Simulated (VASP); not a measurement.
# Ga16HN16 (a cell with a defect) in VASP: single point with PBE

Aim: the single point of Ga16HN16 (a cell with a defect) with PBE.

All numbers are computed with VASP 6.6.1; they aren't measurements. Logs are shortened: lines on timing, memory, paths and dates and some standing lists are left out, and cuts for length are marked.

## (1) The cell of the first run

The cell holds a defect, 33 atoms: a = 6.437 Å, b = 6.437 Å, c = 10.487 Å, α = 90.00°, β = 90.00°, γ = 120.00°.

## (2) Single point, PBE, collinear spin

Contents of INCAR:

```
  PREC = Accurate
  ENCUT = 520
  EDIFF = 1E-6
  ISMEAR = 0
  SIGMA = 0.01
  LREAL = Auto
  LASPH = T
  NELM = 150
  ALGO = Normal
  ISIF = 2
  LWAVE = F
  LCHARG = T
  ISPIN = 2
  MAGMOM = 0 0 0 0 0.02 0 0 0 0 0 0 0 0 0 0 0 0 0.08 0.05 0 0.01 0.06 0.01 0 0 0 0.03 0.01 0 0.08 0.05 0 0.55
  LORBIT = 11
  NUPDOWN = 1.0
  GGA = PE
  LELF = T
  LVHAR = T
  NBANDS = 170
```

Contents of KPOINTS:

```
Automatic mesh
0
Gamma
  1 1 1
  0.25 0.25 0.25
```

Contents of POSCAR:

```
Ga16HN16
1.0
    6.4372426900      0.0000000000      0.0000000000
   -3.2186213500      5.5748157000      0.0000000000
    0.0000000000      0.0000000000     10.4870679900
Ga N H
16 16 1
Direct
    0.3333333300      0.1666666700      0.2495684300
    0.1666666700      0.3333333300      0.4995684300
    0.3333333300      0.1666666700      0.7495684300
    0.1666666700      0.3333333300      0.9995684300
    0.3333333300      0.6666666700      0.2495684300
    0.1666666700      0.8333333300      0.4995684300
    0.3333333300      0.6666666700      0.7495684300
    0.1666666700      0.8333333300      0.9995684300
    0.8333333300      0.1666666700      0.2495684300
    0.6666666700      0.3333333300      0.4995684300
    0.8333333300      0.1666666700      0.7495684300
    0.6666666700      0.3333333300      0.9995684300
    0.8333333300      0.6666666700      0.2495684300
    0.6666666700      0.8333333300      0.4995684300
    0.8333333300      0.6666666700      0.7495684300
    0.6666666700      0.8333333300      0.9995684300
    0.3333333300      0.1666666700      0.4379315700
    0.1666666700      0.3333333300      0.1879315700
    0.3333333300      0.1666666700      0.9379315700
    0.1666666700      0.3333333300      0.6879315700
    0.3333333300      0.6666666700      0.4379315700
    0.1666666700      0.8333333300      0.1879315700
    0.3333333300      0.6666666700      0.9379315700
    0.1666666700      0.8333333300      0.6879315700
    0.8333333300      0.1666666700      0.4379315700
    0.6666666700      0.3333333300      0.1879315700
    0.8333333300      0.1666666700      0.9379315700
    0.6666666700      0.3333333300      0.6879315700
    0.8333333300      0.6666666700      0.4379315700
    0.6666666700      0.8333333300      0.1879315700
    0.8333333300      0.6666666700      0.9379315700
    0.6666666700      0.8333333300      0.6879315700
    0.0000000000      0.0000000000      0.0937500000
```

Potentials or basis: VASP PAW PBE potentials, release 64 (Ga_d, N, H).

The run is started by

```sh
cat potpaw_PBE.64/Ga_d/POTCAR potpaw_PBE.64/N/POTCAR potpaw_PBE.64/H/POTCAR > POTCAR
mpirun -np 1 vasp_std > vasp.out
```

OUTCAR:

```text
PREC = Accurate
   ENCUT = 520
   EDIFF = 1E-6
   ISMEAR = 0
   LREAL = Auto
   LASPH = T
   NELM = 150
   ISIF = 2
   ISPIN = 2
   LORBIT = 11
   NUPDOWN = 1.0
   GGA = PE

 ion  position               nearest neighbor table
   1  0.333  0.167  0.250-  18 1.97  26 1.97  22 1.97  17 1.98
   2  0.167  0.333  0.500-  17 1.97  25 1.97  21 1.97  20 1.98
   3  0.333  0.167  0.750-  20 1.97  28 1.97  24 1.97  19 1.98
   4  0.167  0.333  1.000-  19 1.97  27 1.97  23 1.97  18 1.98
   5  0.333  0.667  0.250-  22 1.97  30 1.97  18 1.97  21 1.98
   6  0.167  0.833  0.500-  21 1.97  29 1.97  17 1.97  24 1.98
[... 24 lines left out ...]
  31  0.833  0.667  0.938-  16 1.97   8 1.97  12 1.97  15 1.98
  32  0.667  0.833  0.688-  15 1.97   7 1.97  11 1.97  14 1.98
  33  0.000  0.000  0.094-

  LATTYP: Found a hexagonal cell.
 ALAT       =     6.4372426900
 C/A-ratio  =     1.6291242221

  Lattice vectors:

 A1 = (   6.4372426900,   0.0000000000,   0.0000000000)
 A2 = (  -3.2186213500,   5.5748157000,   0.0000000000)
 A3 = (   0.0000000000,   0.0000000000,  10.4870679900)

Analysis of symmetry for initial positions (statically):
=====================================================================
 Subroutine PRICEL returns:
 Original cell was already a primitive cell.

 Routine SETGRP: Setting up the symmetry group for a
 hexagonal supercell.

 Subroutine GETGRP returns: Found  6 space group operations
 (whereof  6 operations were pure point group operations)
 out of a pool of 24 trial point group operations.

The static configuration has the point symmetry C_3v.

Analysis of symmetry for dynamics (positions and initial velocities):
=====================================================================
 Subroutine PRICEL returns:
 Original cell was already a primitive cell.

 Routine SETGRP: Setting up the symmetry group for a
 hexagonal supercell.

 Subroutine GETGRP returns: Found  6 space group operations
 (whereof  6 operations were pure point group operations)
 out of a pool of 24 trial point group operations.

The dynamic configuration has the point symmetry C_3v.

Analysis of structural, dynamic, and magnetic symmetry:
=====================================================================
 Subroutine PRICEL returns:
 Original cell was already a primitive cell.

 Routine SETGRP: Setting up the symmetry group for a
 hexagonal supercell.

 Subroutine GETGRP returns: Found  2 space group operations
[... 182 lines left out ...]

 Free energy of the ion-electron system (eV)
  ---------------------------------------------------
  ext. energy  EPLUGINS =         0.00000000
  ---------------------------------------------------
  free energy    TOTEN  =      -198.91733332 eV

  energy without entropy =     -198.91733332  energy(sigma->0) =     -198.91733332

 E-fermi :   4.5054     XC(G=0): -11.5766

 val. band max:        5.7463265509   @ k =  -0.2500   0.5000   0.2500
 cond. band min:       7.2862747516   @ k =   0.2500   0.2500   0.2500
 fundamental gap:      1.5399482007
 Fermi energy:         5.8484370450

 spin component 1

 k-point     1 :       0.2500    0.2500    0.2500
  band No.  band energies     occupation
      1     -10.4056      1.00000
      2     -10.1676      1.00000
      3     -10.1188      1.00000
      4     -10.0833      1.00000
      5      -9.9577      1.00000
      6      -9.9446      1.00000
[... 466 lines left out ...]
    155      10.8331      0.00000
    156      10.9710      0.00000
 Fermi energy:         4.5054027274

 spin component 2

 k-point     1 :       0.2500    0.2500    0.2500
  band No.  band energies     occupation
      1     -10.3598      1.00000
      2     -10.1359      1.00000
      3     -10.0756      1.00000
      4     -10.0620      1.00000
      5      -9.9370      1.00000
      6      -9.9244      1.00000
[... 466 lines left out ...]
    155      10.8516      0.00000
    156      10.9919      0.00000
 [bands above 156 left out]

------------------------ aborting loop because EDIFF is reached ----------------------------------------

  FORCE on cell =-STRESS in cart. coord.  units (eV):
  Direction    XX          YY          ZZ          XY          YZ          ZX
  --------------------------------------------------------------------------------------
  -------------------------------------------------------------------------------------
  Total       -1.8220263     -1.8223197      6.0880931     -0.0002541     -0.0000099      0.0000171
  in kB       -7.7567671     -7.7580161     25.9183521     -0.0010817     -0.0000422      0.0000727
  external PRESSURE =       3.4678563 kB  Pullay stress =       0.0000000 kB

 VOLUME and BASIS-vectors are now :
 -----------------------------------------------------------------------------
  energy-cutoff  :      520.00
  volume of cell :      376.34
      direct lattice vectors                 reciprocal lattice vectors
     6.437242690  0.000000000  0.000000000     0.155346015  0.089689064  0.000000000
    -3.218621350  5.574815700  0.000000000     0.000000000  0.179378127  0.000000000
     0.000000000  0.000000000 10.487067990     0.000000000  0.000000000  0.095355537

 POSITION                                       TOTAL-FORCE (eV/Angst)
 -----------------------------------------------------------------------------------
      1.60931      0.92914      2.61724         0.111620      0.064457      0.038479
      0.00000      1.85827      5.23901         0.000021      0.001048     -0.022404
      1.60931      0.92914      7.86078         0.028941      0.016724      0.005749
      0.00000      1.85827     10.48254         0.000009     -0.240590     -0.192317
     -0.00000      3.71654      2.61724        -0.000004      0.000003      0.099399
     -1.60931      4.64568      5.23901         0.000925     -0.000534     -0.022400
[... 25 lines left out ...]
      1.60931      4.64568      7.21439        -0.005338     -0.003095      0.029752
      0.00000      0.00000      0.98316         0.000003     -0.000002     -0.310513
 -----------------------------------------------------------------------------------
    total drift:                               -0.000048      0.000018      0.014654

  FREE ENERGIE OF THE ION-ELECTRON SYSTEM (eV)
  ---------------------------------------------------
  free  energy   TOTEN  =      -198.9173333215 eV

  energy  without entropy=     -198.9173333215  energy(sigma->0) =     -198.91733332

 total charge

# of ion       s       p       d       tot
------------------------------------------
    1        0.792   0.858  10.161  11.810
    2        0.791   0.859  10.160  11.811
    3        0.792   0.859  10.160  11.811
    4        0.786   0.862  10.170  11.818
    5        0.792   0.865  10.157  11.815
    6        0.791   0.859  10.160  11.811
[... 25 lines left out ...]
   32        1.235   2.480   0.000   3.715
   33        0.465   0.012   0.000   0.477
--------------------------------------------------
tot         32.893  53.434 162.590 248.918

 magnetization (x)

# of ion       s       p       d       tot
------------------------------------------
    1        0.000  -0.001  -0.000  -0.001
    2        0.000   0.000   0.000   0.001
    3        0.000   0.001   0.001   0.003
    4       -0.003  -0.004   0.010   0.003
    5        0.004   0.041   0.005   0.050
    6        0.000   0.000   0.000   0.001
[... 25 lines left out ...]
   32        0.000   0.000   0.000   0.000
   33        0.292   0.002   0.000   0.294
--------------------------------------------------
tot          0.316   0.307   0.042   0.665
```

OSZICAR:

```text
N       E                     dE             d eps       ncg     rms          rms(c)
DAV:   1     0.496440096614E+04    0.49644E+04   -0.10899E+05  2200   0.315E+03
DAV:   2     0.114706146338E+04   -0.38173E+04   -0.36049E+04  2040   0.936E+02
DAV:   3    -0.479622403709E+02   -0.11950E+04   -0.11231E+04  2504   0.317E+02
[... 11 lines left out ...]
DAV:  15    -0.198917330173E+03   -0.25717E-04   -0.25763E-04  2544   0.205E-01    0.443E-02
DAV:  16    -0.198917337421E+03   -0.72479E-05   -0.18969E-04  3144   0.721E-02    0.289E-02
DAV:  17    -0.198917332290E+03    0.51316E-05   -0.28594E-05  2760   0.581E-02    0.741E-03
DAV:  18    -0.198917332464E+03   -0.17446E-06   -0.15538E-05  2616   0.265E-02    0.369E-03
DAV:  19    -0.198917333321E+03   -0.85736E-06   -0.78040E-06  2160   0.279E-02
   1 F= -.19891733E+03 E0= -.19891733E+03  d E =-.328920E-15  mag=     1.0000
```

stdout:

```text
POSCAR found type information on POSCAR GaN H
 POSCAR found :  3 types and      33 ions
 scaLAPACK will be used
 LDA part: xc-table for (Slater+PW92), standard interpolation
 POSCAR, INCAR and KPOINTS ok, starting setup
 FFT: planning ... GRIDC
 FFT: planning ... GRID_SOFT
 FFT: planning ... GRID
 WAVECAR not read
 entering main loop
```

Run time: 14 min. Hardware: 1 thread of Intel Xeon Platinum 8259CL at 2.50GHz (Skylake/Cascade Lake), shared host; peak memory 0.72 GiB.

What came out:

```
Free energy                                           : -198.9173 eV
Pressure                                              : 0.3 GPa
Largest force                                         : 0.642 eV/Å
Net moment                                            : 1.00 μB per cell
Site moments                                          : Ga -0.00, +0.00, +0.05 (each value once); N -0.00, +0.06, +0.04, +0.00, +0.01 (each value once); H +0.29 μB
Valence electrons inside the program's atomic spheres : Ga 11.81, 11.82 (each value once); N 3.71, 3.72 (each value once); H 0.48
```

Forces on the atoms (eV/Å):
```
Ga   0.112  0.064  0.038
Ga   0.000  0.001 -0.022
Ga   0.029  0.017  0.006
Ga   0.000 -0.241 -0.192
Ga   0.000  0.000  0.099
Ga   0.001 -0.001 -0.022
Ga   0.000  0.000 -0.066
Ga  -0.208  0.120 -0.192
Ga  -0.112  0.064  0.038
Ga   0.000  0.000 -0.008
Ga  -0.029  0.017  0.006
Ga   0.000  0.000 -0.218
Ga   0.000 -0.129  0.038
Ga  -0.001 -0.001 -0.022
Ga   0.000 -0.033  0.006
Ga   0.208  0.120 -0.192
N   -0.009 -0.005  0.016
N    0.000  0.463  0.445
N    0.296  0.171 -0.217
N    0.000  0.006  0.030
N    0.000  0.000  0.039
N    0.401 -0.231  0.445
N    0.000  0.000  0.104
N    0.005 -0.003  0.030
N    0.009 -0.005  0.016
N    0.000  0.000  0.090
N   -0.296  0.171 -0.217
N    0.000  0.000 -0.036
N    0.000  0.010  0.016
N   -0.401 -0.231  0.445
N    0.000 -0.341 -0.217
N   -0.005 -0.003  0.030
H    0.000  0.000 -0.311
```

Caveat: the k points lie up to 0.56 Å⁻¹ apart; the total moment is fixed, so each spin has its own Fermi level and the state may be an excited one.
